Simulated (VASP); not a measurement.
# P2CO3 (Cmmm) in VASP: a series of runs

P2CO3 is run at these levels: PBE+D3(BJ); tasks: single point.

Program: VASP 6.6.1. These are calculated values, not measurements. Logs are shortened: lines on timing, memory, paths and dates and some standing lists are left out, and cuts for length are marked.

### Step 1. The cell of the first run

The structure is orthorhombic, space group Cmmm (No. 65). Conventional cell: a = 4.393 Å, b = 8.667 Å, c = 4.840 Å, α = 90.00°, β = 90.00°, γ = 90.00°. Within 1.6 Å of P (site symmetry mm2) lie 1 C at 1.21 Å and 1 O at 1.21 Å. Within 1.6 Å of C (site symmetry mmm) lie 2 P at 1.21 Å. O (site symmetry m2m) has 3 O at 2.19 to 2.20 Å and 2 P at 2.51 Å within 2.9 Å. O (site symmetry mmm) has 2 P at 1.21 Å within 1.6 Å.

The cell was generated, and may not be a known phase.

### Step 2. Single point, PBE+D3(BJ)

The input, INCAR:

```
PREC = Accurate ; ENCUT = 600
EDIFF = 1E-6 ; ISMEAR = 0
SIGMA = 0.1 ; LREAL = False
LASPH = True ; NELM = 120
ALGO = Normal ; ISIF = 2
LWAVE = False ; LCHARG = True
GGA = PE ; IVDW = 12
LELF = True ; LVHAR = True
NBANDS = 25 ; GGA_COMPAT = False
```

The input, KPOINTS:

```
Automatic mesh
0
Gamma
  4 4 4
```

The input, POSCAR:

```
P2CO3
1.0
    2.1964696000     -4.3335659300      0.0000000000
    2.1964696000      4.3335659300      0.0000000000
    0.0000000000      0.0000000000      4.8395840500
P C O
2 1 3
Direct
    0.5000000000      0.5000000000      0.2493685700
    0.5000000000      0.5000000000      0.7506314300
    0.5000000000      0.5000000000      0.0000000000
    0.7529584300      0.2470415700      0.5000000000
    0.2470415700      0.7529584300      0.5000000000
    0.5000000000      0.5000000000      0.5000000000
```

Potentials or basis: VASP PAW PBE potentials, release 64 (P, C, O).

Started as:

```sh
$ cat potpaw_PBE.64/P/POTCAR potpaw_PBE.64/C/POTCAR potpaw_PBE.64/O/POTCAR > POTCAR
$ mpirun -np 1 vasp_std > vasp.out
```

OUTCAR:

```text
PREC = Accurate
   ENCUT = 600
   EDIFF = 1E-6
   ISMEAR = 0
   LREAL = False
   LASPH = True
   NELM = 120
   ISIF = 2
   GGA = PE
   IVDW = 12
 IVDW          = 12

 ion  position               nearest neighbor table
   1  0.500  0.500  0.249-   3 1.21   6 1.21   2 2.41   2 2.43
   2  0.500  0.500  0.751-   3 1.21   6 1.21   1 2.41   1 2.43
   3  0.500  0.500  0.000-   1 1.21   2 1.21
   4  0.753  0.247  0.500-
   5  0.247  0.753  0.500-
   6  0.500  0.500  0.500-   1 1.21   2 1.21

 -----------------------------------------------------------------------------
|                                                                             |
|           W    W    AA    RRRRR   N    N  II  N    N   GGGG   !!!           |
|           W    W   A  A   R    R  NN   N  II  NN   N  G    G  !!!           |
|           W    W  A    A  R    R  N N  N  II  N N  N  G       !!!           |
|           W WW W  AAAAAA  RRRRR   N  N N  II  N  N N  G  GGG   !            |
|           WW  WW  A    A  R   R   N   NN  II  N   NN  G    G                |
|           W    W  A    A  R    R  N    N  II  N    N   GGGG   !!!           |
|                                                                             |
|     The distance between some ions is very small. Please check the          |
|     nearest-neighbor list in the OUTCAR file.                               |
|     I HOPE YOU KNOW WHAT YOU ARE DOING!                                     |
|                                                                             |
 -----------------------------------------------------------------------------

  LATTYP: Found a base centered orthorhombic cell.
 ALAT       =     4.3929392000
 B/A-ratio  =     1.9729687723
 C/A-ratio  =     1.1016733512

  Lattice vectors:

 A1 = (   2.1964696000,  -4.3335659300,   0.0000000000)
 A2 = (   2.1964696000,   4.3335659300,   0.0000000000)
 A3 = (   0.0000000000,   0.0000000000,   4.8395840500)

Analysis of symmetry for initial positions (statically):
=====================================================================
 Subroutine PRICEL returns:
 Original cell was already a primitive cell.

 Routine SETGRP: Setting up the symmetry group for a
 base centered orthorhombic supercell.

 Subroutine GETGRP returns: Found  8 space group operations
 (whereof  8 operations were pure point group operations)
 out of a pool of  8 trial point group operations.

The static configuration has the point symmetry D_2h.

Analysis of symmetry for dynamics (positions and initial velocities):
=====================================================================
 Subroutine PRICEL returns:
 Original cell was already a primitive cell.

 Routine SETGRP: Setting up the symmetry group for a
 base centered orthorhombic supercell.

 Subroutine GETGRP returns: Found  8 space group operations
 (whereof  8 operations were pure point group operations)
 out of a pool of  8 trial point group operations.

The dynamic configuration has the point symmetry D_2h.

 Subroutine INISYM returns: Found  8 space group operations
 (whereof  8 operations are pure point group operations),
 and found     1 'primitive' translations

----------------------------------------------------------------------------------------

                                     Primitive cell

  volume of cell :      92.1316

  direct lattice vectors                    reciprocal lattice vectors
     2.196469600 -4.333565930  0.000000000     0.227638024 -0.115378422  0.000000000
     2.196469600  4.333565930  0.000000000     0.227638024  0.115378422  0.000000000
     0.000000000  0.000000000  4.839584050     0.000000000  0.000000000  0.206629328

  length of vectors
     4.858422828  4.858422828  4.839584050     0.255208249  0.255208249  0.206629328

  position of ions in fractional coordinates (direct lattice)
     0.500000000  0.500000000  0.249368570
     0.500000000  0.500000000  0.750631430
     0.500000000  0.500000000  0.000000000
     0.752958430  0.247041570  0.500000000
     0.247041570  0.752958430  0.500000000
     0.500000000  0.500000000  0.500000000

  ion indices of the primitive-cell ions
   primitive index   ion index
                 1           1
                 2           2
                 3           3
                 4           4
                 5           5
                 6           6

----------------------------------------------------------------------------------------

 KPOINTS: Automatic mesh

Automatic generation of k-mesh.
 Grid dimensions read from file:
 generate k-points for:    4    4    4

 Generating k-lattice:

  Cartesian coordinates                     Fractional coordinates (reciprocal lattice)
     0.056909506 -0.028844606  0.000000000     0.250000000 -0.000000000  0.000000000
     0.056909506  0.028844606  0.000000000    -0.000000000  0.250000000  0.000000000
     0.000000000  0.000000000  0.051657332     0.000000000  0.000000000  0.250000000

  Length of vectors
     0.063802062  0.063802062  0.051657332

  Shift w.r.t. Gamma in fractional coordinates (k-lattice)
     0.000000000  0.000000000  0.000000000

 Subroutine IBZKPT returns following result:
 ===========================================

 Found     21 irreducible k-points:

 Following reciprocal coordinates:
            Coordinates               Weight
  0.000000  0.000000  0.000000      1.000000
  0.250000  0.000000  0.000000      4.000000
  0.500000  0.000000  0.000000      2.000000
  0.250000  0.250000  0.000000      2.000000
  0.500000  0.250000  0.000000      4.000000
 -0.250000  0.250000  0.000000      2.000000
[... 13 lines left out ...]
 -0.250000  0.250000  0.500000      2.000000
  0.500000  0.500000  0.500000      1.000000
   k-points           NKPTS =     21   k-points in BZ     NKDIM =     21   number of bands    NBANDS=     25
   number of dos      NEDOS =    301   number of ions     NIONS =      6
   total plane-waves  NPLWV =  64000
   dimension x,y,z NGX =    40 NGY =   40 NGZ =   40
   dimension x,y,z NGXF=    80 NGYF=   80 NGZF=   80
   ions per type =               2   1   3
   NGX,Y,Z   is equivalent  to a cutoff of  13.69, 13.69, 13.74 a.u.
   NGXF,Y,Z  is equivalent  to a cutoff of  27.37, 27.37, 27.48 a.u.
 SYSTEM =  unknown system
   PREC   = accura    normal or accurate (medium, high low for compatibility)
   ISTART =      0    job   : 0-new  1-cont  2-samecut
   ICHARG =      2    charge: 1-file 2-atom 10-const
   ISPIN  =      1    spin polarized calculation?
   LNONCOLLINEAR =      F non collinear calculations
   LSORBIT =      F    spin-orbit coupling
   LASPH  =      T    aspherical Exc in radial PAW
   ENCUT  =  600.0 eV  44.10 Ry    6.64 a.u.   9.70  9.70  9.67*2*pi/ulx,y,z
   NELM   =    120;   NELMIN=  2; NELMDL= -5     # of ELM steps
   EDIFF  = 0.1E-05   stopping-criterion for ELM
   LREAL  =      F    real-space projection
   EDIFFG = 0.1E-04   stopping-criterion for IOM
   NSW    =      0    number of steps for IOM
   IBRION =     -1    ionic relax: 0-MD 1-quasi-New 2-CG
   NFREE  =      0    steps in history (QN), initial steepest desc. (CG)
   ISIF   =      2    stress and relaxation
   ISYM   =      2    0-nonsym 1-usesym 2-fastsym
   POTIM  = 0.5000    time-step for ionic-motion
   TEBEG  =    0.0;   TEEND  =   0.0 temperature during run
   PSTRESS=    0.0 pullay stress
   NELECT =      32.0000    total number of electrons
   NUPDOWN=      -1.0000    fix difference up-down
   EMIN   =  10.00;   EMAX   =-10.00  energy-range for DOS
   EFERMI =   0.00;   METHOD = LEGACY
   ISMEAR =     0;   SIGMA  =   0.10  broadening in eV -4-tet -1-fermi 0-gaus
   EFERMI_NEDOS =   21; number of points for ismear=-14 and -15
   IALGO  =     38    algorithm
   IMIX   =      4    mixing-type and parameters
     AMIX     =   0.40;   BMIX     =  1.00
     AMIX_MAG =   1.60;   BMIX_MAG =  1.00
  volume/ion in A,a.u.               =      15.36       103.62
  Fermi-wavevector in a.u.,A,eV,Ry     =   1.150770  2.174640 18.017815  1.324272
  Thomas-Fermi vector in A             =   2.287432
   LORBIT       =      0    0 simple, 1 ext, 2 COOP (PROOUT), +10 PAW based schemes
   GGA     = PE    functional components
   LHFCALC =     F    Hartree Fock is set to
   AEXX    =    0.0000 exact exchange contribution
   IVDW    =    12    specifies the selected vdW correction
   LEPSILON=     F    determine dielectric tensor
   LRPA    =     F    only Hartree local field effects (RPA)
 non-spin polarized calculation
 Gauss-broadening in eV      SIGMA  =   0.10
  energy-cutoff  :      600.00
  volume of cell :       92.13
 maximum number of plane-waves:      3108
 NGX is ok and might be reduce to    40

 number of electron      31.9999995 magnetization

 Free energy of the ion-electron system (eV)
  ---------------------------------------------------
  ext. energy  EPLUGINS =         0.00000000
  ---------------------------------------------------
  free energy    TOTEN  =        -2.04218135 eV

  energy without entropy =       -2.03846808  energy(sigma->0) =       -2.04032471

 E-fermi :   2.6802     XC(G=0):  -8.3612

 val. band max:        2.6216859804   @ k =   0.0000   0.0000   0.0000
 cond. band min:       2.9849309767   @ k =   0.0000   0.0000   0.2500
 fundamental gap:      0.3632449963
 Fermi energy:         2.6802238731

 k-point     1 :       0.0000    0.0000    0.0000
  band No.  band energies     occupation
      1     -27.4794      2.00000
      2     -17.3975      2.00000
      3     -14.9145      2.00000
      4     -14.5018      2.00000
      5     -13.2319      2.00000
      6     -10.3909      2.00000
[... 17 lines left out ...]
     24      10.2610      0.00000
     25      11.4142      0.00000

 k-point     2 :       0.2500    0.0000    0.0000
  band No.  band energies     occupation
      1     -27.4763      2.00000
      2     -17.3941      2.00000
      3     -14.8034      2.00000
      4     -14.4584      2.00000
      5     -13.4818      2.00000
      6     -10.4379      2.00000
[... 17 lines left out ...]
     24      11.0624      0.00000
     25      11.3891      0.00000

 k-point     3 :       0.5000    0.0000    0.0000
  band No.  band energies     occupation
      1     -27.4732      2.00000
      2     -17.3908      2.00000
      3     -14.6844      2.00000
      4     -14.3107      2.00000
      5     -13.8442      2.00000
      6     -10.4974      2.00000
[... 17 lines left out ...]
     24      11.2273      0.00000
     25      12.4667      0.00000

 k-point     4 :       0.2500    0.2500    0.0000
  band No.  band energies     occupation
      1     -27.4732      2.00000
      2     -17.3905      2.00000
      3     -14.6850      2.00000
      4     -14.2944      2.00000
      5     -13.8665      2.00000
      6     -10.4515      2.00000
[... 17 lines left out ...]
     24      11.0750      0.00000
     25      12.6498      0.00000
[... 393 lines left out ...]
 k-point    19 :       0.5000    0.2500    0.5000
  band No.  band energies     occupation
      1     -27.4601      2.00000
      2     -17.8852      2.00000
      3     -14.8514      2.00000
      4     -13.5204      2.00000
      5     -13.1922      2.00000
      6     -10.3694      2.00000
[... 17 lines left out ...]
     24       9.8783      0.00000
     25      10.5192      0.00000

 k-point    20 :      -0.2500    0.2500    0.5000
  band No.  band energies     occupation
      1     -27.4632      2.00000
      2     -17.8923      2.00000
      3     -14.9549      2.00000
      4     -13.5315      2.00000
      5     -12.9676      2.00000
      6     -10.3353      2.00000
[... 17 lines left out ...]
     24      10.0418      0.00000
     25      10.3479      0.00000

 k-point    21 :       0.5000    0.5000    0.5000
  band No.  band energies     occupation
      1     -27.4599      2.00000
      2     -17.8884      2.00000
      3     -15.1242      2.00000
      4     -13.5261      2.00000
      5     -12.7683      2.00000
      6     -10.3497      2.00000
[... 17 lines left out ...]
     24       9.8992      0.00000
     25      10.3236      0.00000

------------------------ aborting loop because EDIFF is reached ----------------------------------------

 Edisp (eV)   -0.85158

 E8    (eV) :    -0.2632

  FORCE on cell =-STRESS in cart. coord.  units (eV):
  Direction    XX          YY          ZZ          XY          YZ          ZX
  --------------------------------------------------------------------------------------
  -------------------------------------------------------------------------------------
  Total      -4.53883    -7.13144   207.28452     0.00000     0.00000     0.00000
  in kB     -78.93064  -124.01645  3604.69749     0.00000     0.00000     0.00000
  external pressure =     1133.92 kB  Pullay stress =        0.00 kB

 VOLUME and BASIS-vectors are now :
 -----------------------------------------------------------------------------
  energy-cutoff  :      600.00
  volume of cell :       92.13
      direct lattice vectors                 reciprocal lattice vectors
     2.196469600 -4.333565930  0.000000000     0.227638024 -0.115378422  0.000000000
     2.196469600  4.333565930  0.000000000     0.227638024  0.115378422  0.000000000
     0.000000000  0.000000000  4.839584050     0.000000000  0.000000000  0.206629328

 POSITION                                       TOTAL-FORCE (eV/Angst)
 -----------------------------------------------------------------------------------
      2.19647      0.00000      1.20684         0.000000      0.000000     13.290598
      2.19647      0.00000      3.63274         0.000000      0.000000    -13.290598
      2.19647      0.00000      0.00000        -0.000000     -0.000000     -0.000000
      2.19647     -2.19242      2.41979        -0.000000      0.304163     -0.000000
      2.19647      2.19242      2.41979        -0.000000     -0.304163     -0.000000
      2.19647      0.00000      2.41979        -0.000000     -0.000000     -0.000000
 -----------------------------------------------------------------------------------
    total drift:                               -0.000000      0.000000     -0.000000

  FREE ENERGIE OF THE ION-ELECTRON SYSTEM (eV)
  ---------------------------------------------------
  free  energy   TOTEN  =        -2.8937648912 eV

  energy  without entropy=       -2.8900516216  energy(sigma->0) =       -2.89190826
```

Run time: 54 s. Hardware: 1 thread of Intel Xeon 8481C, shared host; peak memory 0.26 GiB.

What came out:

* Free energy: -2.8938 eV
* Pressure: 113.4 GPa
* Largest force: 13.291 eV/Å
* Band gap on the k mesh: zero (bands 16 and 17 overlap by 2.86 eV)
* Dispersion energy per atom: -0.142 eV

Forces on the atoms (eV/Å):
```
P     0.000   0.000  13.291
P     0.000   0.000 -13.291
C     0.000   0.000   0.000
O     0.000   0.304   0.000
O     0.000  -0.304   0.000
O     0.000   0.000   0.000
```

Levels at points of the mesh, in eV from the Fermi level:
```
           k point  band 14  band 15  band 16  band 17  band 18  band 19
(0.00, 0.00, 0.00)    -1.80    -1.37    -1.12    -0.06     0.37     1.64
(0.50, 0.00, 0.00)    -1.58    -1.54    -1.41    -1.36     0.60     1.73
(0.50, 0.50, 0.00)    -1.19    -1.04    -0.57     0.69     1.53     1.63
(0.00, 0.00, 0.50)    -1.34    -1.04     0.76     1.64     1.71     2.22
(0.50, 0.00, 0.50)    -1.60    -1.51    -1.41     1.14     2.13     2.28
(0.50, 0.50, 0.50)    -1.13    -0.61     1.50     1.62     1.63     1.81
```

Caveat: the k points lie up to 0.40 Å⁻¹ apart, too coarse for converged energies and pressures of a metal; atoms lie so close that the PAW spheres overlap strongly, which falsifies energies and pressures; forces of over 1 eV/Å act on the atoms, so gaps and moduli don't describe the material at rest.

[end of part 1 of 2]

The gap in the log of VASP goes by the Fermi energy; the results here count the filled bands.